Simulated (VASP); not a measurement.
# HgTe (P3_121) in VASP: a series of runs

The runs below take HgTe through single point, with PBEsol.

Everything below comes from runs of VASP 6.6.1. Logs are shortened: lines on timing, memory, paths and dates and some standing lists are left out, and cuts for length are marked.

## (1) The cell of the first run

Symmetry: P3_121, No. 152, trigonal system. The conventional cell has a = 4.603 Å, b = 4.603 Å, c = 9.973 Å, α = 90.00°, β = 90.00°, γ = 120.00°. Hg (site symmetry 2) has 4 Te at 2.73 to 3.13 Å within 3.6 Å. Te (site symmetry 2) has 4 Hg at 2.73 to 3.13 Å within 3.6 Å.

## (2) Single point, PBEsol (biaxial strain in the a-b plane: +2.0 %, then relaxed in part)

INCAR

```
SYSTEM = HgTe
PREC     = Accurate       ! precision mode
ENCUT    = 520            ! plane-wave cutoff, eV
EDIFF    = 1E-6           ! SCF threshold, eV
ISMEAR   = 0              ! smearing method
SIGMA    = 0.02           ! smearing width, eV
LREAL    = .False.        ! projectors in reciprocal space
LASPH    = .True.         ! aspherical terms in the spheres
NELM     = 60             ! most SCF steps
ALGO     = Normal         ! electronic algorithm
ISIF     = 2              ! what is computed and relaxed
LWAVE    = .False.        ! write WAVECAR
LCHARG   = .False.        ! write CHGCAR
GGA      = PS             ! functional
NBANDS   = 36             ! bands
```

KPOINTS

```
Automatic mesh
0
Gamma
  12 12 4
  0 0 0
```

POSCAR

```
HgTe
1.0
    4.6031709958      0.0000000000      0.0000000000
   -2.3015854979      3.9864630204      0.0000000000
    0.0000000000      0.0000000000      9.9726213143
Hg Te
3 3
Direct
    0.3566827947      0.3566827947      0.0000000000
    0.0000000000      0.6433172053      0.6666666667
    0.6433172053      0.0000000000      0.3333333333
    0.4650760712      0.4650760712      0.5000000000
    0.0000000000      0.5349239288      0.1666666667
    0.5349239288      0.0000000000      0.8333333333
```

Potentials or basis: VASP PAW PBE potentials, release 64 (Hg, Te).

On the command line:

```console
$ cat potpaw_PBE.64/Hg/POTCAR potpaw_PBE.64/Te/POTCAR > POTCAR
$ mpirun -np 1 vasp_std > vasp.out
```

OUTCAR:

```text
SYSTEM = HgTe
   PREC = Accurate
   ENCUT = 520
   EDIFF = 1E-6
   ISMEAR = 0
   LREAL = .False.
   LASPH = .True.
   NELM = 60
   ISIF = 2
   GGA = PS

 ion  position               nearest neighbor table
   1  0.357  0.357  0.000-   5 2.73   6 2.73   5 3.13   6 3.13   6 3.68   5 3.68
   2  0.000  0.643  0.667-   6 2.73   4 2.73   6 3.13   4 3.13   6 3.68   4 3.68
   3  0.643  0.000  0.333-   5 2.73   4 2.73   5 3.13   4 3.13   5 3.68   4 3.68
   4  0.465  0.465  0.500-   2 2.73   3 2.73   2 3.13   3 3.13   3 3.68   2 3.68
   5  0.000  0.535  0.167-   3 2.73   1 2.73   3 3.13   1 3.13   3 3.68   1 3.68
   6  0.535  0.000  0.833-   2 2.73   1 2.73   2 3.13   1 3.13   2 3.68   1 3.68

  LATTYP: Found a hexagonal cell.
 ALAT       =     4.6031709958
 C/A-ratio  =     2.1664677075

  Lattice vectors:

 A1 = (   4.6031709958,   0.0000000000,   0.0000000000)
 A2 = (  -2.3015854979,   3.9864630204,   0.0000000000)
 A3 = (   0.0000000000,   0.0000000000,   9.9726213143)

Analysis of symmetry for initial positions (statically):
=====================================================================
 Subroutine PRICEL returns:
 Original cell was already a primitive cell.

 Routine SETGRP: Setting up the symmetry group for a
 hexagonal supercell.

 Subroutine GETGRP returns: Found  6 space group operations
 (whereof  2 operations were pure point group operations)
 out of a pool of 24 trial point group operations.

The static configuration has the point symmetry C_2 .
 The point group associated with its full space group is D_3 .

Analysis of symmetry for dynamics (positions and initial velocities):
=====================================================================
 Subroutine PRICEL returns:
 Original cell was already a primitive cell.

 Routine SETGRP: Setting up the symmetry group for a
 hexagonal supercell.

 Subroutine GETGRP returns: Found  6 space group operations
 (whereof  2 operations were pure point group operations)
 out of a pool of 24 trial point group operations.

The dynamic configuration has the point symmetry C_2 .
 The point group associated with its full space group is D_3 .

 Subroutine INISYM returns: Found  6 space group operations
 (whereof  2 operations are pure point group operations),
 and found     1 'primitive' translations

----------------------------------------------------------------------------------------

                                     Primitive cell

  volume of cell :     183.0013

  direct lattice vectors                    reciprocal lattice vectors
     4.603170996  0.000000000  0.000000000     0.217241550  0.125424467  0.000000000
    -2.301585498  3.986463020  0.000000000     0.000000000  0.250848934  0.000000000
     0.000000000  0.000000000  9.972621314     0.000000000  0.000000000  0.100274539

  length of vectors
     4.603170996  4.603170996  9.972621314     0.250848934  0.250848934  0.100274539

  position of ions in fractional coordinates (direct lattice)
     0.356682795  0.356682795  0.000000000
     0.000000000  0.643317205  0.666666667
     0.643317205  0.000000000  0.333333333
     0.465076071  0.465076071  0.500000000
     0.000000000  0.534923929  0.166666667
     0.534923929  0.000000000  0.833333333

  ion indices of the primitive-cell ions
   primitive index   ion index
                 1           1
                 2           2
                 3           3
                 4           4
                 5           5
                 6           6

----------------------------------------------------------------------------------------

 KPOINTS: Automatic mesh

Automatic generation of k-mesh.
 Grid dimensions read from file:
 generate k-points for:   12   12    4

 Generating k-lattice:

  Cartesian coordinates                     Fractional coordinates (reciprocal lattice)
     0.018103462  0.010452039  0.000000000     0.083333333  0.000000000  0.000000000
     0.000000000  0.020904078  0.000000000     0.000000000  0.083333333  0.000000000
     0.000000000  0.000000000  0.025068635     0.000000000  0.000000000  0.250000000

  Length of vectors
     0.020904078  0.020904078  0.025068635

  Shift w.r.t. Gamma in fractional coordinates (k-lattice)
     0.000000000  0.000000000  0.000000000

 Subroutine IBZKPT returns following result:
 ===========================================

 Found     69 irreducible k-points:

 Following reciprocal coordinates:
            Coordinates               Weight
  0.000000  0.000000  0.000000      1.000000
  0.083333 -0.000000  0.000000      6.000000
  0.166667 -0.000000  0.000000      6.000000
  0.250000  0.000000  0.000000      6.000000
  0.333333  0.000000  0.000000      6.000000
  0.416667 -0.000000  0.000000      6.000000
[... 16 lines left out ...]
  0.166667 -0.000000  0.250000      6.000000
  0.000000  0.166667  0.250000      6.000000
 [... further k-points ...]
   k-points           NKPTS =     69   k-points in BZ     NKDIM =     69   number of bands    NBANDS=     36
   number of dos      NEDOS =    301   number of ions     NIONS =      6
   total plane-waves  NPLWV = 103680
   dimension x,y,z NGX =    36 NGY =   36 NGZ =   80
   dimension x,y,z NGXF=    72 NGYF=   72 NGZF=  160
   ions per type =               3   3
   NGX,Y,Z   is equivalent  to a cutoff of  13.00, 13.00, 13.34 a.u.
   NGXF,Y,Z  is equivalent  to a cutoff of  26.00, 26.00, 26.67 a.u.
 SYSTEM =  HgTe
   PREC   = accura    normal or accurate (medium, high low for compatibility)
   ISTART =      0    job   : 0-new  1-cont  2-samecut
   ICHARG =      2    charge: 1-file 2-atom 10-const
   ISPIN  =      1    spin polarized calculation?
   LNONCOLLINEAR =      F non collinear calculations
   LSORBIT =      F    spin-orbit coupling
   LASPH  =      T    aspherical Exc in radial PAW
   ENCUT  =  520.0 eV  38.22 Ry    6.18 a.u.   8.56  8.56 18.54*2*pi/ulx,y,z
   NELM   =     60;   NELMIN=  2; NELMDL= -5     # of ELM steps
   EDIFF  = 0.1E-05   stopping-criterion for ELM
   LREAL  =      F    real-space projection
   EDIFFG = 0.1E-04   stopping-criterion for IOM
   NSW    =      0    number of steps for IOM
   IBRION =     -1    ionic relax: 0-MD 1-quasi-New 2-CG
   NFREE  =      0    steps in history (QN), initial steepest desc. (CG)
   ISIF   =      2    stress and relaxation
   ISYM   =      2    0-nonsym 1-usesym 2-fastsym
   POTIM  = 0.5000    time-step for ionic-motion
   TEBEG  =    0.0;   TEEND  =   0.0 temperature during run
   PSTRESS=    0.0 pullay stress
   NELECT =      54.0000    total number of electrons
   NUPDOWN=      -1.0000    fix difference up-down
   EMIN   =  10.00;   EMAX   =-10.00  energy-range for DOS
   EFERMI =   0.00;   METHOD = LEGACY
   ISMEAR =     0;   SIGMA  =   0.02  broadening in eV -4-tet -1-fermi 0-gaus
   EFERMI_NEDOS =   21; number of points for ismear=-14 and -15
   IALGO  =     38    algorithm
   IMIX   =      4    mixing-type and parameters
     AMIX     =   0.40;   BMIX     =  1.00
     AMIX_MAG =   1.60;   BMIX_MAG =  1.00
  volume/ion in A,a.u.               =      30.50       205.83
  Fermi-wavevector in a.u.,A,eV,Ry     =   1.089903  2.059619 16.162218  1.187890
  Thomas-Fermi vector in A             =   2.226117
   LORBIT       =      0    0 simple, 1 ext, 2 COOP (PROOUT), +10 PAW based schemes
   GGA     = PS    functional components
   LHFCALC =     F    Hartree Fock is set to
   AEXX    =    0.0000 exact exchange contribution
   IVDW    =     0    specifies the selected vdW correction
   LEPSILON=     F    determine dielectric tensor
   LRPA    =     F    only Hartree local field effects (RPA)
 non-spin polarized calculation
 Gauss-broadening in eV      SIGMA  =   0.02
  energy-cutoff  :      520.00
  volume of cell :      183.00
 maximum number of plane-waves:      4973
 NGX is ok and might be reduce to    36
   NGX = 17   NGY = 17   NGZ = 37

 number of electron      54.0000000 magnetization

 Free energy of the ion-electron system (eV)
  ---------------------------------------------------
  ext. energy  EPLUGINS =         0.00000000
  ---------------------------------------------------
  free energy    TOTEN  =       -12.87110581 eV

  energy without entropy =      -12.87110581  energy(sigma->0) =      -12.87110581

 E-fermi :   3.8889     XC(G=0):  -9.6176

 val. band max:        3.7707748424   @ k =   0.0000   0.0000   0.5000
 cond. band min:       4.0687464534   @ k =   0.0000   0.0000   0.0000
 fundamental gap:      0.2979716110
 Fermi energy:         3.8888675387

 k-point     1 :       0.0000    0.0000    0.0000
  band No.  band energies     occupation
      1      -8.4528      2.00000
      2      -7.5073      2.00000
      3      -7.5073      2.00000
      4      -3.6561      2.00000
      5      -3.6561      2.00000
      6      -3.3951      2.00000
[... 28 lines left out ...]
     35       8.0841      0.00000
     36       9.0720      0.00000

 k-point     2 :       0.0833   -0.0000    0.0000
  band No.  band energies     occupation
      1      -8.4142      2.00000
      2      -7.5007      2.00000
      3      -7.4914      2.00000
      4      -3.6663      2.00000
      5      -3.6637      2.00000
      6      -3.4080      2.00000
[... 28 lines left out ...]
     35       8.3370      0.00000
     36       9.3680      0.00000

 k-point     3 :       0.1667   -0.0000    0.0000
  band No.  band energies     occupation
      1      -8.3034      2.00000
      2      -7.4853      2.00000
      3      -7.4471      2.00000
      4      -3.6809      2.00000
      5      -3.6688      2.00000
      6      -3.3997      2.00000
[... 28 lines left out ...]
     35       8.6140      0.00000
     36       9.1102      0.00000
[... 742 lines left out ...]
 k-point    23 :       0.1667   -0.0000    0.2500
  band No.  band energies     occupation
      1      -8.2435      2.00000
      2      -7.7790      2.00000
      3      -7.1946      2.00000
      4      -3.8586      2.00000
      5      -3.5057      2.00000
      6      -3.4005      2.00000
[... 28 lines left out ...]
     35       8.6261      0.00000
     36       8.7726      0.00000

 k-point    24 :       0.0000    0.1667    0.2500
  band No.  band energies     occupation
      1      -8.2385      2.00000
      2      -7.7936      2.00000
      3      -7.1820      2.00000
      4      -3.8610      2.00000
      5      -3.5149      2.00000
      6      -3.4138      2.00000
[... 28 lines left out ...]
     35       8.7576      0.00000
     36       9.3364      0.00000

 [... further k-points ...]
[... 5 lines left out ...]
  --------------------------------------------------------------------------------------
  -------------------------------------------------------------------------------------
  Total       -0.6623034     -0.6623034      0.2064050     -0.0000000      0.0000000      0.0000000
  in kB       -5.7984700     -5.7984700      1.8070771     -0.0000000      0.0000000      0.0000000
  external PRESSURE =      -3.2632876 kB  Pullay stress =       0.0000000 kB

 VOLUME and BASIS-vectors are now :
 -----------------------------------------------------------------------------
  energy-cutoff  :      520.00
  volume of cell :      183.00
      direct lattice vectors                 reciprocal lattice vectors
     4.603170996  0.000000000  0.000000000     0.217241550  0.125424467  0.000000000
    -2.301585498  3.986463020  0.000000000     0.000000000  0.250848934  0.000000000
     0.000000000  0.000000000  9.972621314     0.000000000  0.000000000  0.100274539

 POSITION                                       TOTAL-FORCE (eV/Angst)
 -----------------------------------------------------------------------------------
      0.82094      1.42190      0.00000         0.003478      0.006025     -0.000000
     -1.48065      2.56456      6.64841         0.003478     -0.006025     -0.000000
      2.96130      0.00000      3.32421        -0.006957      0.000000      0.000000
      1.07041      1.85401      4.98631        -0.015621     -0.027056     -0.000000
     -1.23117      2.13245      1.66210        -0.015621      0.027056     -0.000000
      2.46235      0.00000      8.31052         0.031242      0.000000     -0.000000
 -----------------------------------------------------------------------------------
    total drift:                                0.000002      0.000003     -0.000000

  FREE ENERGIE OF THE ION-ELECTRON SYSTEM (eV)
  ---------------------------------------------------
  free  energy   TOTEN  =       -12.8711058130 eV

  energy  without entropy=      -12.8711058130  energy(sigma->0) =      -12.87110581
```

It took 7.6 min on 1 thread of Intel Xeon Platinum 8259CL at 2.50GHz (Skylake/Cascade Lake), shared host; peak memory 0.54 GiB.

Results:

| Item | Value |
| --- | --- |
| Free energy | -12.8711 eV |
| Pressure | -0.3 GPa |
| Largest force | 0.031 eV/Å |
| Band gap on the k mesh | 0.30 eV, indirect (least direct gap 0.38 eV) |

Forces on the atoms (eV/Å):
```
Hg   0.003  0.006  0.000
Hg   0.003 -0.006  0.000
Hg  -0.007  0.000  0.000
Te  -0.016 -0.027  0.000
Te  -0.016  0.027  0.000
Te   0.031  0.000  0.000
```

Levels at points of the mesh, in eV from the valence-band top:
```csv
k point,band 25,band 26,band 27,band 28,band 29,band 30
"(0.00, 0.00, 0.00)",-0.31,-0.31,-0.08,0.30,1.92,1.92
"(0.50, 0.00, 0.00)",-1.51,-1.21,-0.93,0.69,1.24,1.75
"(0.00, 0.00, 0.50)",-0.37,-0.37,0.00,1.29,1.29,1.87
"(0.50, 0.00, 0.50)",-2.08,-1.27,-0.91,0.85,1.37,2.38
```

Caveat: the cell differs from its parent crystal (biaxial strain in the a-b plane: +2.0 %, then relaxed in part); the PAW data sets were made with another functional, which shifts forces and pressure a little; spin-orbit coupling is left out, which moves the levels of the heavy elements. A k mesh can miss the band edges.

(Part 1 of 2 ends here.)
